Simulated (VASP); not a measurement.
# GaN (P6_3mc) in VASP: single point with LDA

Aim: the single point of GaN with LDA.

Program: VASP 6.6.1. These are calculated values, not measurements. Logs are shortened: lines on timing, memory, paths and dates and some standing lists are left out, and cuts for length are marked.

## 1. The cell of the first run

Symmetry: P6_3mc, No. 186, hexagonal system. Conventional cell: a = 3.152 Å, b = 3.152 Å, c = 5.138 Å, α = 90.00°, β = 90.00°, γ = 120.00°. Within 2.6 Å of Ga (site symmetry 3m) lie 4 N at 1.93 Å. N (site symmetry 3m) has 4 Ga at 1.93 Å within 2.6 Å.

## 2. Single point, LDA

The input, INCAR:

```
PREC     = Accurate       # precision mode
ENCUT    = 600            # plane-wave cutoff, eV
EDIFF    = 1E-6           # SCF threshold, eV
ISMEAR   = 0              # smearing method
SIGMA    = 0.02           # smearing width, eV
LREAL    = F              # projectors in reciprocal space
LASPH    = T              # aspherical terms in the spheres
NELM     = 120            # most SCF steps
ALGO     = Normal         # electronic algorithm
ISIF     = 2              # what is computed and relaxed
LWAVE    = F              # write WAVECAR
LCHARG   = F              # write CHGCAR
NBANDS   = 26             # bands
GGA_COMPAT= F
```

The input, KPOINTS:

```
Automatic mesh
0
Gamma
  12 12 6
```

The input, POSCAR:

```
GaN
1.0
    3.1516479264      0.0000000000      0.0000000000
   -1.5758239632      2.7294071680      0.0000000000
    0.0000000000      0.0000000000      5.1383408916
Ga N
2 2
Direct
    0.3333333333      0.6666666667      0.0003137831
    0.6666666667      0.3333333333      0.5003137831
    0.3333333333      0.6666666667      0.3766862169
    0.6666666667      0.3333333333      0.8766862169
```

Potentials or basis: VASP PAW LDA potentials, release 64 (Ga_d, N).

On the command line:

```
> cat potpaw_LDA.64/Ga_d/POTCAR potpaw_LDA.64/N/POTCAR > POTCAR
> mpirun -np 1 vasp_std > vasp.out
```

OUTCAR:

```text
PREC = Accurate
   ENCUT = 600
   EDIFF = 1E-6
   ISMEAR = 0
   LREAL = F
   LASPH = T
   NELM = 120
   ISIF = 2

 ion  position               nearest neighbor table
   1  0.333  0.667  0.000-   4 1.93   4 1.93   4 1.93   3 1.93
   2  0.667  0.333  0.500-   3 1.93   3 1.93   3 1.93   4 1.93
   3  0.333  0.667  0.377-   2 1.93   2 1.93   2 1.93   1 1.93
   4  0.667  0.333  0.877-   1 1.93   1 1.93   1 1.93   2 1.93

  LATTYP: Found a hexagonal cell.
 ALAT       =     3.1516479264
 C/A-ratio  =     1.6303664025

  Lattice vectors:

 A1 = (   3.1516479264,   0.0000000000,   0.0000000000)
 A2 = (  -1.5758239632,   2.7294071680,   0.0000000000)
 A3 = (   0.0000000000,   0.0000000000,   5.1383408916)

Analysis of symmetry for initial positions (statically):
=====================================================================
 Subroutine PRICEL returns:
 Original cell was already a primitive cell.

 Routine SETGRP: Setting up the symmetry group for a
 hexagonal supercell.

 Subroutine GETGRP returns: Found 12 space group operations
 (whereof  6 operations were pure point group operations)
 out of a pool of 24 trial point group operations.

The static configuration has the point symmetry C_3v.
 The point group associated with its full space group is C_6v.

Analysis of symmetry for dynamics (positions and initial velocities):
=====================================================================
 Subroutine PRICEL returns:
 Original cell was already a primitive cell.

 Routine SETGRP: Setting up the symmetry group for a
 hexagonal supercell.

 Subroutine GETGRP returns: Found 12 space group operations
 (whereof  6 operations were pure point group operations)
 out of a pool of 24 trial point group operations.

The dynamic configuration has the point symmetry C_3v.
 The point group associated with its full space group is C_6v.

 Subroutine INISYM returns: Found 12 space group operations
 (whereof  6 operations are pure point group operations),
 and found     1 'primitive' translations

----------------------------------------------------------------------------------------

                                     Primitive cell
[... 89 lines left out ...]
   ISPIN  =      1    spin polarized calculation?
   LNONCOLLINEAR =      F non collinear calculations
   LSORBIT =      F    spin-orbit coupling
   LASPH  =      T    aspherical Exc in radial PAW
   ENCUT  =  600.0 eV  44.10 Ry    6.64 a.u.   6.29  6.29 10.26*2*pi/ulx,y,z
   NELM   =    120;   NELMIN=  2; NELMDL= -5     # of ELM steps
   EDIFF  = 0.1E-05   stopping-criterion for ELM
   LREAL  =      F    real-space projection
   EDIFFG = 0.1E-04   stopping-criterion for IOM
   NSW    =      0    number of steps for IOM
   IBRION =     -1    ionic relax: 0-MD 1-quasi-New 2-CG
   NFREE  =      0    steps in history (QN), initial steepest desc. (CG)
   ISIF   =      2    stress and relaxation
   ISYM   =      2    0-nonsym 1-usesym 2-fastsym
   POTIM  = 0.5000    time-step for ionic-motion
   TEBEG  =    0.0;   TEEND  =   0.0 temperature during run
   PSTRESS=    0.0 pullay stress
   NELECT =      36.0000    total number of electrons
   NUPDOWN=      -1.0000    fix difference up-down
   EMIN   =  10.00;   EMAX   =-10.00  energy-range for DOS
   EFERMI =   0.00;   METHOD = LEGACY
   ISMEAR =     0;   SIGMA  =   0.02  broadening in eV -4-tet -1-fermi 0-gaus
   EFERMI_NEDOS =   21; number of points for ismear=-14 and -15
   IALGO  =     38    algorithm
   IMIX   =      4    mixing-type and parameters
     AMIX     =   0.40;   BMIX     =  1.00
     AMIX_MAG =   1.60;   BMIX_MAG =  1.00
  volume/ion in A,a.u.               =      11.05        74.57
  Fermi-wavevector in a.u.,A,eV,Ry     =   1.528854  2.889115 31.802184  2.337395
  Thomas-Fermi vector in A             =   2.636555
   LORBIT       =      0    0 simple, 1 ext, 2 COOP (PROOUT), +10 PAW based schemes
   GGA     = CA    functional components
   LHFCALC =     F    Hartree Fock is set to
   AEXX    =    0.0000 exact exchange contribution
   IVDW    =     0    specifies the selected vdW correction
   LEPSILON=     F    determine dielectric tensor
   LRPA    =     F    only Hartree local field effects (RPA)
 non-spin polarized calculation
 Gauss-broadening in eV      SIGMA  =   0.02
  energy-cutoff  :      600.00
  volume of cell :       44.20
 maximum number of plane-waves:      1496
 NGX is ok and might be reduce to    28

 number of electron      35.9999987 magnetization

 Free energy of the ion-electron system (eV)
  ---------------------------------------------------
  ext. energy  EPLUGINS =         0.00000000
  ---------------------------------------------------
  free energy    TOTEN  =       -27.91046303 eV

  energy without entropy =      -27.91046303  energy(sigma->0) =      -27.91046303

 E-fermi :   5.5222     XC(G=0): -12.2993

 val. band max:        5.4421520671   @ k =   0.0000   0.0000   0.0000
 cond. band min:       7.5877696828   @ k =   0.0000   0.0000   0.0000
 fundamental gap:      2.1456176158
 Fermi energy:         5.5221801113

 k-point     1 :       0.0000    0.0000    0.0000
  band No.  band energies     occupation
      1     -10.7021      2.00000
      2      -9.7205      2.00000
      3      -8.1461      2.00000
      4      -8.1287      2.00000
      5      -8.1287      2.00000
      6      -8.0616      2.00000
[... 685 lines left out ...]
     25      16.8066      0.00000
     26      18.6498      0.00000

 [... further k-points ...]

------------------------ aborting loop because EDIFF is reached ----------------------------------------

  FORCE on cell =-STRESS in cart. coord.  units (eV):
  Direction    XX          YY          ZZ          XY          YZ          ZX
  --------------------------------------------------------------------------------------
  -------------------------------------------------------------------------------------
  Total        0.2778691      0.2778691      0.2762583      0.0000000      0.0000000     -0.0000000
  in kB       10.0721447     10.0721447     10.0137563      0.0000000      0.0000000     -0.0000000
  external PRESSURE =      10.0526819 kB  Pullay stress =       0.0000000 kB

 VOLUME and BASIS-vectors are now :
 -----------------------------------------------------------------------------
  energy-cutoff  :      600.00
  volume of cell :       44.20
      direct lattice vectors                 reciprocal lattice vectors
     3.151647926  0.000000000  0.000000000     0.317294325  0.183189964  0.000000000
    -1.575823963  2.729407168  0.000000000     0.000000000  0.366379927  0.000000000
     0.000000000  0.000000000  5.138340892     0.000000000  0.000000000  0.194615348

 POSITION                                       TOTAL-FORCE (eV/Angst)
 -----------------------------------------------------------------------------------
     -0.00000      1.81960      0.00161        -0.000000     -0.000000     -0.000334
      1.57582      0.90980      2.57078         0.000000     -0.000000     -0.000334
     -0.00000      1.81960      1.93554         0.000000      0.000000      0.000334
      1.57582      0.90980      4.50471        -0.000000     -0.000000      0.000334
 -----------------------------------------------------------------------------------
    total drift:                               -0.000000     -0.000000      0.000639

  FREE ENERGIE OF THE ION-ELECTRON SYSTEM (eV)
  ---------------------------------------------------
  free  energy   TOTEN  =       -27.9104630303 eV

  energy  without entropy=      -27.9104630303  energy(sigma->0) =      -27.91046303
```

OSZICAR:

```text
N       E                     dE             d eps       ncg     rms          rms(c)
DAV:   1     0.295802896717E+03    0.29580E+03   -0.19138E+04  4350   0.284E+03
DAV:   2     0.689283993767E+01   -0.28891E+03   -0.27240E+03  4232   0.530E+02
DAV:   3    -0.307813339128E+02   -0.37674E+02   -0.37111E+02  4632   0.150E+02
DAV:   4    -0.320566612261E+02   -0.12753E+01   -0.12694E+01  4598   0.289E+01
DAV:   5    -0.320810570455E+02   -0.24396E-01   -0.24352E-01  4816   0.395E+00    0.108E+01
DAV:   6    -0.279433017964E+02    0.41378E+01   -0.10103E+01  6550   0.511E+01    0.313E+00
DAV:   7    -0.279711413103E+02   -0.27840E-01   -0.12697E+00  4214   0.838E+00    0.257E+00
DAV:   8    -0.279335179220E+02    0.37623E-01   -0.24975E-01  6424   0.522E+00    0.130E+00
DAV:   9    -0.279099525257E+02    0.23565E-01   -0.64960E-02  6278   0.402E+00    0.374E-01
DAV:  10    -0.279106546566E+02   -0.70213E-03   -0.63104E-03  4176   0.574E-01    0.174E-01
DAV:  11    -0.279104728098E+02    0.18185E-03   -0.10292E-03  5748   0.614E-01    0.717E-02
DAV:  12    -0.279104914570E+02   -0.18647E-04   -0.13339E-04  4158   0.730E-02    0.955E-02
DAV:  13    -0.279104763236E+02    0.15133E-04   -0.87290E-06  5180   0.280E-02    0.730E-02
DAV:  14    -0.279104663576E+02    0.99660E-05   -0.10788E-05  5202   0.307E-02    0.380E-02
DAV:  15    -0.279104649035E+02    0.14541E-05   -0.27605E-06  2866   0.110E-02    0.264E-02
DAV:  16    -0.279104634868E+02    0.14166E-05   -0.20282E-06  3318   0.128E-02    0.140E-02
DAV:  17    -0.279104630303E+02    0.45656E-06   -0.98837E-07  2274   0.122E-02
   1 F= -.27910463E+02 E0= -.27910463E+02  d E =-.290640E-11
```

It took 2.5 min on 1 thread of Oxide Virtual Turin-like, shared host; peak memory 0.18 GiB.

Results:

* Free energy: -27.9105 eV
* Pressure: 1.0 GPa
* Band gap on the k mesh: 2.15 eV

Levels at points of the mesh, in eV from the valence-band top:
```csv
k point,band 14,band 15,band 16,band 17,band 18,band 19,band 20,band 21,band 22,band 23
"(0.00, 0.00, 0.00)",-1.08,-1.08,-0.05,0.00,0.00,2.15,4.38,9.22,9.90,9.90
"(0.50, 0.00, 0.00)",-5.46,-4.41,-2.88,-2.35,-1.05,5.00,5.66,5.99,8.72,10.40
"(0.00, 0.00, 0.50)",-3.92,-0.56,-0.56,-0.56,-0.56,4.41,4.41,8.47,8.47,10.43
"(0.50, 0.00, 0.50)",-6.86,-2.04,-2.04,-1.99,-1.99,4.39,4.39,7.81,7.81,10.00
```
